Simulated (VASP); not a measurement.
# Al2O3 in VASP: single point with r2SCAN

Aim: the single point of Al2O3 with r2SCAN.

Everything below comes from runs of VASP 6.6.1. Logs are shortened: lines on timing, memory, paths and dates and some standing lists are left out, and cuts for length are marked.

## (1) The cell of the first run

The typed cell holds 10 atoms: a = 3.003 Å, b = 5.201 Å, c = 6.034 Å, α = 98.26°, β = 104.41°, γ = 90.00°.

## (2) Single point, r2SCAN

File POSCAR:

```
Al2O3
1.0
   -3.0034714188      0.0000197221     -0.0001620545
   -0.0000418097      5.2014113604     -0.0000250877
    1.5014406803     -0.8668909231     -5.7791895878
Al O
4 6
Direct
    0.7895535369      0.5965438046      0.5791340571
    0.2895552941      0.0965397418      0.5791384821
    0.5399830528      0.8466401025      0.0799609811
    0.0399998746      0.3466419278      0.0799535318
    0.5421018771      0.5139870507      0.0841772976
    0.0420690737      0.0139859558      0.0841446825
    0.3731931428      0.7910901433      0.7463840181
    0.8731903301      0.2910922692      0.7463948874
    0.7096748507      0.9032487531      0.4193621866
    0.2096820274      0.4032312713      0.4193559956
```

File INCAR.step1:

```
SYSTEM = Al2O3
PREC = Accurate
ENCUT = 660
ISMEAR = 0
SIGMA = 0.05
LREAL = .FALSE.
LASPH = .TRUE.
NELM = 120
NBANDS = 35
GGA = PE
ALGO = Normal
EDIFF = 1E-5
LWAVE = .TRUE.
LCHARG = .FALSE.
GGA_COMPAT = .FALSE.
```

File INCAR.step2:

```
SYSTEM = Al2O3
PREC = Accurate
ENCUT = 660
EDIFF = 1E-6
ISMEAR = 0
SIGMA = 0.05
LREAL = .FALSE.
LASPH = .TRUE.
NELM = 120
ALGO = Normal
ISIF = 2
LWAVE = .FALSE.
LCHARG = .FALSE.
METAGGA = R2SCAN
LMIXTAU = .TRUE.
NBANDS = 35
ISTART = 1
GGA_COMPAT = .FALSE.
```

File KPOINTS:

```
Automatic mesh
0
G
  8 4 8
  0 0 0
```

Potentials or basis: VASP PAW PBE potentials, release 64 (Al, O).

Command:

```bash
> cat potpaw_PBE.64/Al/POTCAR potpaw_PBE.64/O/POTCAR > POTCAR
> cp INCAR.step1 INCAR
> mpirun -np 1 vasp_std > vasp.out
> cp INCAR.step2 INCAR
> mpirun -np 1 vasp_std > vasp.out
```

OUTCAR:

```text
SYSTEM = Al2O3
   PREC = Accurate
   ENCUT = 660
   EDIFF = 1E-6
   ISMEAR = 0
   LREAL = .FALSE.
   LASPH = .TRUE.
   NELM = 120
   ISIF = 2
   METAGGA = R2SCAN
   ISTART = 1

 ion  position               nearest neighbor table
   1  0.790  0.597  0.579-   9 1.96  10 1.96  10 1.96   8 1.99   7 1.99   7 1.99   2 3.00   2 3.00
                             2 3.00   2 3.00
   2  0.290  0.097  0.579-  10 1.96   9 1.96   9 1.96   7 1.98   8 1.99   8 1.99   1 3.00   1 3.00
                             1 3.00   1 3.00
   3  0.540  0.847  0.080-   5 1.73   6 1.73   6 1.73   7 1.93   9 1.96   4 3.00   4 3.00   4 3.00
                             4 3.00
   4  0.040  0.347  0.080-   6 1.73   5 1.73   5 1.73   8 1.93  10 1.96   3 3.00   3 3.00   3 3.00
                             3 3.00
   5  0.542  0.514  0.084-   4 1.73   3 1.73   4 1.73
   6  0.042  0.014  0.084-   4 1.73   3 1.73   3 1.73
   7  0.373  0.791  0.746-   3 1.93   2 1.98   1 1.99   1 1.99
   8  0.873  0.291  0.746-   4 1.93   1 1.99   2 1.99   2 1.99
   9  0.710  0.903  0.419-   3 1.96   1 1.96   2 1.96   2 1.96
  10  0.210  0.403  0.419-   4 1.96   2 1.96   1 1.96   1 1.96

  LATTYP: Found a triclinic cell.
 ALAT       =     7.3785450001
 B/A-ratio  =     0.4070547002
 C/A-ratio  =     0.7049372689
 COS(alpha) =     0.0000146048
 COS(beta)  =     0.1174918609
 COS(gamma) =     0.6105005761

  Lattice vectors:

 A1 = (   4.5049120991,  -0.8669106452,  -5.7790275333)
 A2 = (   3.0034714188,  -0.0000197221,   0.0001620545)
 A3 = (   0.0000418097,  -5.2014113604,   0.0000250877)

Analysis of symmetry for initial positions (statically):
=====================================================================
 Subroutine PRICEL returns:
 Original cell was already a primitive cell.

 Routine SETGRP: Setting up the symmetry group for a
 triclinic supercell.

 Subroutine GETGRP returns: Found  1 space group operations
 (whereof  1 operations were pure point group operations)
 out of a pool of  2 trial point group operations.

The static configuration has the point symmetry C_1 .

Analysis of symmetry for dynamics (positions and initial velocities):
=====================================================================
 Subroutine PRICEL returns:
 Original cell was already a primitive cell.

 Routine SETGRP: Setting up the symmetry group for a
 triclinic supercell.

 Subroutine GETGRP returns: Found  1 space group operations
 (whereof  1 operations were pure point group operations)
 out of a pool of  2 trial point group operations.

The dynamic configuration has the point symmetry C_1 .

[... 126 lines left out ...]
   NUPDOWN=      -1.0000    fix difference up-down
   EMIN   =  10.00;   EMAX   =-10.00  energy-range for DOS
   EFERMI =   0.00;   METHOD = LEGACY
   ISMEAR =     0;   SIGMA  =   0.05  broadening in eV -4-tet -1-fermi 0-gaus
   EFERMI_NEDOS =   21; number of points for ismear=-14 and -15
   IALGO  =     38    algorithm
   IMIX   =      4    mixing-type and parameters
     AMIX     =   0.40;   BMIX     =  1.00
     AMIX_MAG =   1.60;   BMIX_MAG =  1.00
  volume/ion in A,a.u.               =       9.03        60.93
  Fermi-wavevector in a.u.,A,eV,Ry     =   1.326221  2.506194 23.930771  1.758862
  Thomas-Fermi vector in A             =   2.455624
   LORBIT       =      0    0 simple, 1 ext, 2 COOP (PROOUT), +10 PAW based schemes
   METAGGA = R2SCAN    functional components
   LHFCALC =     F    Hartree Fock is set to
   AEXX    =    0.0000 exact exchange contribution
   IVDW    =     0    specifies the selected vdW correction
   LEPSILON=     F    determine dielectric tensor
   LRPA    =     F    only Hartree local field effects (RPA)
 non-spin polarized calculation
 Gauss-broadening in eV      SIGMA  =   0.05
  energy-cutoff  :      660.00
  volume of cell :       90.29
 maximum number of plane-waves:      3503
 NGX is ok and might be reduce to    28
   NGX = 13   NGY = 21   NGZ = 25

 number of electron      48.0000002 magnetization

 Free energy of the ion-electron system (eV)
  ---------------------------------------------------
  ext. energy  EPLUGINS =         0.00000000
  ---------------------------------------------------
  free energy    TOTEN  =       -95.22315441 eV

  energy without entropy =      -95.22315441  energy(sigma->0) =      -95.22315441

 E-fermi :   6.1259     XC(G=0): -11.8632

 val. band max:        5.8981619998   @ k =   0.0000   0.0000   0.0000
 cond. band min:      10.9744653011   @ k =   0.0000   0.0000   0.0000
 fundamental gap:      5.0763033013
 Fermi energy:         6.1258662721

 k-point     1 :       0.0000    0.0000    0.0000
  band No.  band energies     occupation
      1     -14.9214      2.00000
      2     -13.6574      2.00000
      3     -13.1549      2.00000
      4     -12.3541      2.00000
      5     -12.0009      2.00000
      6     -11.8813      2.00000
[... 901 lines left out ...]
     34      19.1517      0.00000
     35      19.6402      0.00000

 [... further k-points ...]

------------------------ aborting loop because EDIFF is reached ----------------------------------------

  FORCE on cell =-STRESS in cart. coord.  units (eV):
  Direction    XX          YY          ZZ          XY          YZ          ZX
  --------------------------------------------------------------------------------------
  -------------------------------------------------------------------------------------
  Total       -0.3778375     -0.3660550     -0.4421231     -0.0006559     -0.0008261     -0.0084887
  in kB       -6.7049808     -6.4958925     -7.8457729     -0.0116386     -0.0146605     -0.1506378
  external PRESSURE =      -7.0155487 kB  Pullay stress =       0.0000000 kB

 VOLUME and BASIS-vectors are now :
 -----------------------------------------------------------------------------
  energy-cutoff  :      660.00
  volume of cell :       90.29
      direct lattice vectors                 reciprocal lattice vectors
    -3.003471419  0.000019722 -0.000162054    -0.332943399 -0.000003093 -0.086498647
    -0.000041810  5.201411360 -0.000025088     0.000002818  0.192255372 -0.028837989
     1.501440680 -0.866890923 -5.779189588     0.000009336 -0.000000835 -0.173032091

 POSITION                                       TOTAL-FORCE (eV/Angst)
 -----------------------------------------------------------------------------------
     -1.50189      2.60084     -3.34707        -0.000176     -0.000491      0.002574
     -0.00013      0.00010     -3.34700        -0.000106      0.000504      0.002435
     -1.50180      4.33442     -0.46222         0.000042      0.000595     -0.008592
     -0.00011      1.73372     -0.46208         0.000776     -0.000248     -0.009037
     -1.50182      2.60050     -0.48658        -0.000289      0.000853      0.002893
     -0.00002     -0.00020     -0.48630        -0.000322     -0.000620      0.001397
     -0.00026      3.46776     -4.31358         0.000436     -0.000605      0.008562
     -1.50195      0.86706     -4.31371        -0.000143      0.000286      0.009105
     -1.50188      4.33464     -2.42371        -0.000196     -0.000402     -0.004107
     -0.00015      1.73384     -2.42358        -0.000022      0.000128     -0.005229
 -----------------------------------------------------------------------------------
    total drift:                                0.000023     -0.001265     -0.022827

  FREE ENERGIE OF THE ION-ELECTRON SYSTEM (eV)
  ---------------------------------------------------
  free  energy   TOTEN  =       -95.2231544111 eV

  energy  without entropy=      -95.2231544111  energy(sigma->0) =      -95.22315441
```

OUTCAR.step1:

```text
SYSTEM = Al2O3
   PREC = Accurate
   ENCUT = 660
   ISMEAR = 0
   LREAL = .FALSE.
   LASPH = .TRUE.
[... 1174 lines left out ...]
     -1.50195      0.86706     -4.31371        -0.000093      0.000115     -0.040321
     -1.50188      4.33464     -2.42371        -0.000238     -0.000402      0.055484
     -0.00015      1.73384     -2.42358        -0.000062      0.000072      0.054402
 -----------------------------------------------------------------------------------
    total drift:                                0.000050     -0.000016     -0.000085

  FREE ENERGIE OF THE ION-ELECTRON SYSTEM (eV)
  ---------------------------------------------------
  free  energy   TOTEN  =       -73.8773417577 eV

  energy  without entropy=      -73.8773417577  energy(sigma->0) =      -73.87734176
```

Wall time 57 min (1 thread of Intel Xeon 8259CL, shared host); peak memory 0.57 GiB.

Results:

| Property | Result |
| --- | --- |
| Free energy | -95.2232 eV |
| Pressure | -0.7 GPa |
| Largest force | 0.009 eV/Å |
| Band gap on the k mesh | 5.08 eV |

Forces in eV/Å, atoms in the order of the input:
```
Al   0.000  0.000  0.003
Al   0.000  0.001  0.002
Al   0.000  0.001 -0.009
Al   0.001  0.000 -0.009
O    0.000  0.001  0.003
O    0.000 -0.001  0.001
O    0.000 -0.001  0.009
O    0.000  0.000  0.009
O    0.000  0.000 -0.004
O    0.000  0.000 -0.005
```

Stress tensor (GPa, compression positive):
```
-0.67  0.00 -0.02
 0.00 -0.65  0.00
-0.02  0.00 -0.78
```

Levels at points of the mesh, in eV from the valence-band top:
| k point | band 20 | band 21 | band 22 | band 23 | band 24 | band 25 | band 26 | band 27 | band 28 | band 29 |
| --- | --- | --- | --- | --- | --- | --- | --- | --- | --- | --- |
| (0.00, 0.00, 0.00) | -1.16 | -1.02 | -1.02 | -0.92 | 0.00 | 5.08 | 7.75 | 8.58 | 8.74 | 9.04 |
| (0.50, 0.00, 0.00) | -2.10 | -1.42 | -1.42 | -0.94 | -0.94 | 8.54 | 8.54 | 10.47 | 10.48 | 11.10 |
| (0.00, 0.50, 0.00) | -1.82 | -1.05 | -1.05 | -0.67 | -0.67 | 7.26 | 7.26 | 9.19 | 9.19 | 10.26 |
| (0.50, 0.50, 0.00) | -2.35 | -1.45 | -1.21 | -1.16 | -0.92 | 7.56 | 7.75 | 9.04 | 9.12 | 10.15 |
| (0.00, 0.00, 0.50) | -1.80 | -1.45 | -1.21 | -1.08 | -1.08 | 6.52 | 7.30 | 7.56 | 8.59 | 9.12 |
| (0.50, 0.00, 0.50) | -2.10 | -1.42 | -1.42 | -0.94 | -0.94 | 8.54 | 8.54 | 10.47 | 10.47 | 11.10 |
| (0.00, 0.50, 0.50) | -1.35 | -1.23 | -1.23 | -0.79 | -0.79 | 7.45 | 7.45 | 8.79 | 8.79 | 10.32 |
| (0.50, 0.50, 0.50) | -2.35 | -1.45 | -1.21 | -1.16 | -0.92 | 7.56 | 7.75 | 9.04 | 9.12 | 10.15 |

Caveat: the PAW data sets were made with another functional, which shifts forces and pressure a little. A k mesh can miss the band edges.
